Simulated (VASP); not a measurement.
# Si6B (P-4) in VASP: a series of runs

Si6B is run at these levels: PBE; tasks: single point.

Everything below comes from runs of VASP 6.6.1. Logs are shortened: lines on timing, memory, paths and dates and some standing lists are left out, and cuts for length are marked.

## 1. The cell of the first run

Symmetry: P-4, No. 81, tetragonal system. Conventional cell: a = 5.136 Å, b = 5.136 Å, c = 4.679 Å, α = 90.00°, β = 90.00°, γ = 90.00°. Si (site symmetry 1) has 1 B at 2.11 Å and 3 Si at 2.34 to 2.42 Å within 2.8 Å. Within 3.2 Å of Si (site symmetry -4) lie 4 Si at 2.42 Å. Within 3.1 Å of Si (site symmetry -4) lie 2 B at 2.34 Å and 4 Si at 2.35 Å. Within 2.8 Å of B (site symmetry -4) lie 6 Si at 2.11 to 2.34 Å.

The cell was generated, and may not be a known phase.

## 2. Single point, PBE

The input, INCAR:

```
ALGO     = Normal         # electronic algorithm
EDIFF    = 1E-6           # SCF threshold, eV
ENCUT    = 500            # plane-wave cutoff, eV
GGA      = PE             # functional
GGA_COMPAT= F            
ISIF     = 2              # what is computed and relaxed
ISMEAR   = 0              # smearing method
LASPH    = T              # aspherical terms in the spheres
LCHARG   = T              # write CHGCAR
LELF     = T              # ELF
LREAL    = F              # projectors in reciprocal space
LVHAR    = T            
LWAVE    = F              # write WAVECAR
NBANDS   = 22             # bands
NELM     = 120            # most SCF steps
PREC     = Accurate       # precision mode
SIGMA    = 0.2            # smearing width, eV
```

The input, KPOINTS:

```
k-points
0
Gamma
  4 4 3
```

The input, POSCAR:

```
Si6B
1.0
    5.1363457041      0.0000000000      0.0000000000
    0.0000000000      5.1363457041      0.0000000000
    0.0000000000      0.0000000000      4.6788501988
Si B
6 1
Direct
    0.1551609519      0.3331045060      0.2999812043
    0.8448390481      0.6668954940      0.2999812043
    0.3331045060      0.8448390481      0.7000187957
    0.6668954940      0.1551609519      0.7000187957
    0.5000000000      0.5000000000      0.0000000000
    0.0000000000      0.0000000000      0.0000000000
    0.0000000000      0.0000000000      0.5000000000
```

Potentials or basis: VASP PAW PBE potentials, release 64 (Si, B).

On the command line:

```
> cat potpaw_PBE.64/Si/POTCAR potpaw_PBE.64/B/POTCAR > POTCAR
> mpirun -np 1 vasp_std > vasp.out
```

OUTCAR:

```text
EDIFF = 1E-6
   ENCUT = 500
   GGA = PE
   ISIF = 2
   ISMEAR = 0
   LASPH = T
   LREAL = F
   NELM = 120
   PREC = Accurate

 ion  position               nearest neighbor table
   1  0.155  0.333  0.300-   7 2.11   2 2.34   6 2.35   5 2.42
   2  0.845  0.667  0.300-   7 2.11   1 2.34   6 2.35   5 2.42
   3  0.333  0.845  0.700-   7 2.11   4 2.34   6 2.35   5 2.42
   4  0.667  0.155  0.700-   7 2.11   3 2.34   6 2.35   5 2.42
   5  0.500  0.500  0.000-   1 2.42   2 2.42   3 2.42   4 2.42
   6  0.000  0.000  0.000-   7 2.34   7 2.34   3 2.35   4 2.35   1 2.35   2 2.35
   7  0.000  0.000  0.500-   1 2.11   2 2.11   3 2.11   4 2.11   6 2.34   6 2.34

  LATTYP: Found a simple tetragonal cell.
 ALAT       =     5.1363457041
 C/A-ratio  =     0.9109297676

  Lattice vectors:

 A1 = (   5.1363457041,   0.0000000000,   0.0000000000)
 A2 = (   0.0000000000,   5.1363457041,   0.0000000000)
 A3 = (   0.0000000000,   0.0000000000,   4.6788501988)

Analysis of symmetry for initial positions (statically):
=====================================================================
 Subroutine PRICEL returns:
 Original cell was already a primitive cell.

 Routine SETGRP: Setting up the symmetry group for a
 simple tetragonal supercell.

 Subroutine GETGRP returns: Found  4 space group operations
 (whereof  4 operations were pure point group operations)
 out of a pool of 16 trial point group operations.

The static configuration has the point symmetry S_4 .

Analysis of symmetry for dynamics (positions and initial velocities):
=====================================================================
 Subroutine PRICEL returns:
 Original cell was already a primitive cell.

 Routine SETGRP: Setting up the symmetry group for a
 simple tetragonal supercell.

 Subroutine GETGRP returns: Found  4 space group operations
 (whereof  4 operations were pure point group operations)
 out of a pool of 16 trial point group operations.

The dynamic configuration has the point symmetry S_4 .

 Subroutine INISYM returns: Found  4 space group operations
 (whereof  4 operations are pure point group operations),
 and found     1 'primitive' translations

----------------------------------------------------------------------------------------

                                     Primitive cell

  volume of cell :     123.4376

  direct lattice vectors                    reciprocal lattice vectors
     5.136345704  0.000000000  0.000000000     0.194690945  0.000000000  0.000000000
     0.000000000  5.136345704  0.000000000     0.000000000  0.194690945  0.000000000
     0.000000000  0.000000000  4.678850199     0.000000000  0.000000000  0.213727723

  length of vectors
     5.136345704  5.136345704  4.678850199     0.194690945  0.194690945  0.213727723

  position of ions in fractional coordinates (direct lattice)
     0.155160952  0.333104506  0.299981204
     0.844839048  0.666895494  0.299981204
     0.333104506  0.844839048  0.700018796
     0.666895494  0.155160952  0.700018796
     0.500000000  0.500000000  0.000000000
     0.000000000  0.000000000  0.000000000
     0.000000000  0.000000000  0.500000000

  ion indices of the primitive-cell ions
   primitive index   ion index
                 1           1
                 2           2
                 3           3
                 4           4
                 5           5
                 6           6
                 7           7

----------------------------------------------------------------------------------------

 KPOINTS: k-points

Automatic generation of k-mesh.
 Grid dimensions read from file:
 generate k-points for:    4    4    3

 Generating k-lattice:

  Cartesian coordinates                     Fractional coordinates (reciprocal lattice)
     0.048672736  0.000000000  0.000000000     0.250000000  0.000000000  0.000000000
     0.000000000  0.048672736  0.000000000     0.000000000  0.250000000  0.000000000
     0.000000000  0.000000000  0.071242574     0.000000000  0.000000000  0.333333333

  Length of vectors
     0.048672736  0.048672736  0.071242574

  Shift w.r.t. Gamma in fractional coordinates (k-lattice)
     0.000000000  0.000000000  0.000000000

 Subroutine IBZKPT returns following result:
 ===========================================

 Found     12 irreducible k-points:

 Following reciprocal coordinates:
            Coordinates               Weight
  0.000000  0.000000  0.000000      1.000000
  0.250000  0.000000  0.000000      4.000000
  0.500000  0.000000  0.000000      2.000000
  0.250000  0.250000  0.000000      4.000000
  0.500000  0.250000  0.000000      4.000000
  0.500000  0.500000  0.000000      1.000000
  0.000000  0.000000  0.333333      2.000000
  0.250000  0.000000  0.333333      8.000000
  0.500000  0.000000  0.333333      4.000000
  0.250000  0.250000  0.333333      8.000000
  0.500000  0.250000  0.333333      8.000000
  0.500000  0.500000  0.333333      2.000000
   k-points           NKPTS =     12   k-points in BZ     NKDIM =     12   number of bands    NBANDS=     22
   number of dos      NEDOS =    301   number of ions     NIONS =      7
   total plane-waves  NPLWV =  57600
   dimension x,y,z NGX =    40 NGY =   40 NGZ =   36
   dimension x,y,z NGXF=    80 NGYF=   80 NGZF=   72
   ions per type =               6   1
   NGX,Y,Z   is equivalent  to a cutoff of  12.95, 12.95, 12.79 a.u.
   NGXF,Y,Z  is equivalent  to a cutoff of  25.89, 25.89, 25.58 a.u.
 SYSTEM =  unknown system
   PREC   = accura    normal or accurate (medium, high low for compatibility)
   ISTART =      0    job   : 0-new  1-cont  2-samecut
   ICHARG =      2    charge: 1-file 2-atom 10-const
   ISPIN  =      1    spin polarized calculation?
   LNONCOLLINEAR =      F non collinear calculations
   LSORBIT =      F    spin-orbit coupling
   LASPH  =      T    aspherical Exc in radial PAW
   ENCUT  =  500.0 eV  36.75 Ry    6.06 a.u.   9.36  9.36  8.53*2*pi/ulx,y,z
   NELM   =    120;   NELMIN=  2; NELMDL= -5     # of ELM steps
   EDIFF  = 0.1E-05   stopping-criterion for ELM
   LREAL  =      F    real-space projection
   EDIFFG = 0.1E-04   stopping-criterion for IOM
   NSW    =      0    number of steps for IOM
   IBRION =     -1    ionic relax: 0-MD 1-quasi-New 2-CG
   NFREE  =      0    steps in history (QN), initial steepest desc. (CG)
   ISIF   =      2    stress and relaxation
   ISYM   =      2    0-nonsym 1-usesym 2-fastsym
   POTIM  = 0.5000    time-step for ionic-motion
   TEBEG  =    0.0;   TEEND  =   0.0 temperature during run
   PSTRESS=    0.0 pullay stress
   NELECT =      27.0000    total number of electrons
   NUPDOWN=      -1.0000    fix difference up-down
   EMIN   =  10.00;   EMAX   =-10.00  energy-range for DOS
   EFERMI =   0.00;   METHOD = LEGACY
   ISMEAR =     0;   SIGMA  =   0.20  broadening in eV -4-tet -1-fermi 0-gaus
   EFERMI_NEDOS =   21; number of points for ismear=-14 and -15
   IALGO  =     38    algorithm
   IMIX   =      4    mixing-type and parameters
     AMIX     =   0.40;   BMIX     =  1.00
     AMIX_MAG =   1.60;   BMIX_MAG =  1.00
  volume/ion in A,a.u.               =      17.63       119.00
  Fermi-wavevector in a.u.,A,eV,Ry     =   0.986386  1.863999 13.237887  0.972957
  Thomas-Fermi vector in A             =   2.117763
   LORBIT       =      0    0 simple, 1 ext, 2 COOP (PROOUT), +10 PAW based schemes
   GGA     = PE    functional components
   LHFCALC =     F    Hartree Fock is set to
   AEXX    =    0.0000 exact exchange contribution
   IVDW    =     0    specifies the selected vdW correction
   LEPSILON=     F    determine dielectric tensor
   LRPA    =     F    only Hartree local field effects (RPA)
 non-spin polarized calculation
 Gauss-broadening in eV      SIGMA  =   0.20
  energy-cutoff  :      500.00
  volume of cell :      123.44
 maximum number of plane-waves:      3157
 NGX is ok and might be reduce to    40

 number of electron      27.0000001 magnetization

 Free energy of the ion-electron system (eV)
  ---------------------------------------------------
  ext. energy  EPLUGINS =         0.00000000
  ---------------------------------------------------
  free energy    TOTEN  =       -36.24687629 eV

  energy without entropy =      -36.19817598  energy(sigma->0) =      -36.22252614

 E-fermi :   6.2909     XC(G=0):  -9.7845

 val. band max:        6.2712936370   @ k =   0.0000   0.0000   0.3333
 cond. band min:       6.3447304085   @ k =   0.5000   0.5000   0.3333
 fundamental gap:      0.0734367716
 Fermi energy:         6.2908834736

 k-point     1 :       0.0000    0.0000    0.0000
  band No.  band energies     occupation
      1      -6.5524      2.00000
      2      -2.4339      2.00000
      3      -2.1164      2.00000
      4      -1.1496      2.00000
      5      -1.1496      2.00000
      6       0.3321      2.00000
[... 14 lines left out ...]
     21      10.2910      0.00000
     22      11.1407      0.00000

 k-point     2 :       0.2500    0.0000    0.0000
  band No.  band energies     occupation
      1      -6.3008      2.00000
      2      -3.5718      2.00000
      3      -1.9491      2.00000
      4      -1.0467      2.00000
      5      -0.3733      2.00000
      6       0.5718      2.00000
[... 14 lines left out ...]
     21       9.7590      0.00000
     22       9.9277      0.00000

 k-point     3 :       0.5000    0.0000    0.0000
  band No.  band energies     occupation
      1      -5.8886      2.00000
      2      -4.4891      2.00000
      3      -1.4908      2.00000
      4      -1.0957      2.00000
      5      -0.1171      2.00000
      6       0.4595      2.00000
[... 14 lines left out ...]
     21      10.9573      0.00000
     22      11.2343      0.00000
[... 176 lines left out ...]
 k-point    11 :       0.5000    0.2500    0.3333
  band No.  band energies     occupation
      1      -5.0663      2.00000
      2      -3.7576      2.00000
      3      -3.1927      2.00000
      4      -2.2895      2.00000
      5      -1.4529      2.00000
      6       0.4487      2.00000
[... 14 lines left out ...]
     21      10.7425      0.00000
     22      10.8975      0.00000

 k-point    12 :       0.5000    0.5000    0.3333
  band No.  band energies     occupation
      1      -4.7694      2.00000
      2      -3.2153      2.00000
      3      -3.0376      2.00000
      4      -3.0376      2.00000
      5      -2.2823      2.00000
      6       0.4713      2.00000
[... 14 lines left out ...]
     21      10.7105      0.00000
     22      10.8880      0.00000

------------------------ aborting loop because EDIFF is reached ----------------------------------------

  FORCE on cell =-STRESS in cart. coord.  units (eV):
  Direction    XX          YY          ZZ          XY          YZ          ZX
  --------------------------------------------------------------------------------------
  -------------------------------------------------------------------------------------
  Total       -0.4855930     -0.4855930      0.3321582      0.0000000      0.0000000      0.0000000
  in kB       -6.3028265     -6.3028265      4.3112973      0.0000002      0.0000000      0.0000000
  external PRESSURE =      -2.7647852 kB  Pullay stress =       0.0000000 kB

 VOLUME and BASIS-vectors are now :
 -----------------------------------------------------------------------------
  energy-cutoff  :      500.00
  volume of cell :      123.44
      direct lattice vectors                 reciprocal lattice vectors
     5.136345704  0.000000000  0.000000000     0.194690945  0.000000000  0.000000000
     0.000000000  5.136345704  0.000000000     0.000000000  0.194690945  0.000000000
     0.000000000  0.000000000  4.678850199     0.000000000  0.000000000  0.213727723

 POSITION                                       TOTAL-FORCE (eV/Angst)
 -----------------------------------------------------------------------------------
      0.79696      1.71094      1.40357         0.046730      0.022110     -0.031080
      4.33939      3.42541      1.40357        -0.046730     -0.022110     -0.031080
      1.71094      4.33939      3.27528         0.022110     -0.046730      0.031080
      3.42541      0.79696      3.27528        -0.022110      0.046730      0.031080
      2.56817      2.56817      0.00000        -0.000000     -0.000000      0.000000
      0.00000      0.00000      0.00000        -0.000000      0.000000      0.000000
      0.00000      0.00000      2.33943        -0.000000      0.000000      0.000000
 -----------------------------------------------------------------------------------
    total drift:                                0.000000      0.000000     -0.000000

  FREE ENERGIE OF THE ION-ELECTRON SYSTEM (eV)
  ---------------------------------------------------
  free  energy   TOTEN  =       -36.2468762911 eV

  energy  without entropy=      -36.1981759836  energy(sigma->0) =      -36.22252614
```

It took 38 s on 1 thread of Intel Xeon 8481C, shared host; peak memory 0.23 GiB.

What came out:

```yaml
Free_energy: -36.2469 eV
Pressure: -0.3 GPa
Largest_force: 0.060 eV/Å
Band_gap_on_the_k_mesh: zero (an odd number of electrons rules out a gap without spin polarisation)
```

Forces in eV/Å, atoms in the order of the input:
```
Si   0.047  0.022 -0.031
Si  -0.047 -0.022 -0.031
Si   0.022 -0.047  0.031
Si  -0.022  0.047  0.031
Si   0.000  0.000  0.000
Si   0.000  0.000  0.000
B    0.000  0.000  0.000
```

Caveat: the k points lie up to 0.45 Å⁻¹ apart, too coarse for converged energies and pressures of a metal; an odd number of electrons without spin polarisation forces a metal; a magnetic or distorted state may lie lower.

## 3. Single point, PBE

This run uses another cell than the first one, of 17.27 Å³/atom.

The input, INCAR:

```
PREC = Accurate
ENCUT = 500
EDIFF = 1E-6
ISMEAR = 0
SIGMA = 0.1
LREAL = False
LASPH = True
NELM = 120
ALGO = Normal
ISIF = 2
LWAVE = False
LCHARG = False
GGA = PE
NBANDS = 22
GGA_COMPAT = False
```

The input, KPOINTS:

```
Automatic mesh
0
Gamma
  6 6 8
```

The input, POSCAR:

```
Si6B
1.0
    5.1318852944      0.0000000000      0.0000000000
    0.0000000000      5.1318852944      0.0000000000
    0.0000000000      0.0000000000      4.5897184685
Si B
6 1
Direct
    0.1593127705      0.3371714305      0.3065769266
    0.8406872295      0.6628285695      0.3065769266
    0.3371714305      0.8406872295      0.6934230734
    0.6628285695      0.1593127705      0.6934230734
    0.5000000000      0.5000000000      0.0000000000
    0.0000000000      0.0000000000      0.0000000000
    0.0000000000      0.0000000000      0.5000000000
```

Potentials or basis: VASP PAW PBE potentials, release 64 (Si, B).

On the command line:

```
> cat potpaw_PBE.64/Si/POTCAR potpaw_PBE.64/B/POTCAR > POTCAR
> mpirun -np 1 vasp_std > vasp.out
```

It took 2.1 min on 1 thread of Intel Xeon (Emerald Rapids), shared host; peak memory 0.28 GiB.

It converged, with:

```yaml
Free_energy: -36.2106 eV
Pressure: -0.1 GPa
Largest_force: 0.008 eV/Å
Band_gap_on_the_k_mesh: zero (an odd number of electrons rules out a gap without spin polarisation)
```

Forces in eV/Å, atoms in the order of the input:
```
Si  -0.006  0.000 -0.005
Si   0.006  0.000 -0.005
Si   0.000  0.006  0.005
Si   0.000 -0.006  0.005
Si   0.000  0.000  0.000
Si   0.000  0.000  0.000
B    0.000  0.000  0.000
```

Levels at points of the mesh, in eV from the Fermi level:
```
           k point  band 10  band 11  band 12  band 13  band 14  band 15  band 16  band 17  band 18  band 19
(0.00, 0.00, 0.00)    -3.17    -2.78    -0.88    -0.88    -0.07     0.43     1.37     2.09     2.09     3.72
(0.50, 0.00, 0.00)    -2.64    -1.55    -1.32    -0.56     0.67     1.06     1.58     2.25     2.33     2.68
(0.50, 0.50, 0.00)    -2.39    -2.39    -2.08    -0.89    -0.89     1.67     2.04     2.43     2.43     2.96
(0.00, 0.00, 0.50)    -3.04    -1.26    -1.26    -1.08     0.00     0.58     0.58     1.19     1.93     3.07
(0.50, 0.00, 0.50)    -3.03    -2.96    -2.04    -0.97     0.36     1.87     2.23     2.46     3.25     3.87
(0.50, 0.50, 0.50)    -1.47     0.27     0.27     0.50     1.24     1.79     2.35     2.35     2.41     3.05
```

Caveat: an odd number of electrons without spin polarisation forces a metal; a magnetic or distorted state may lie lower.

The gap in the log of VASP goes by the Fermi energy; the results here count the filled bands.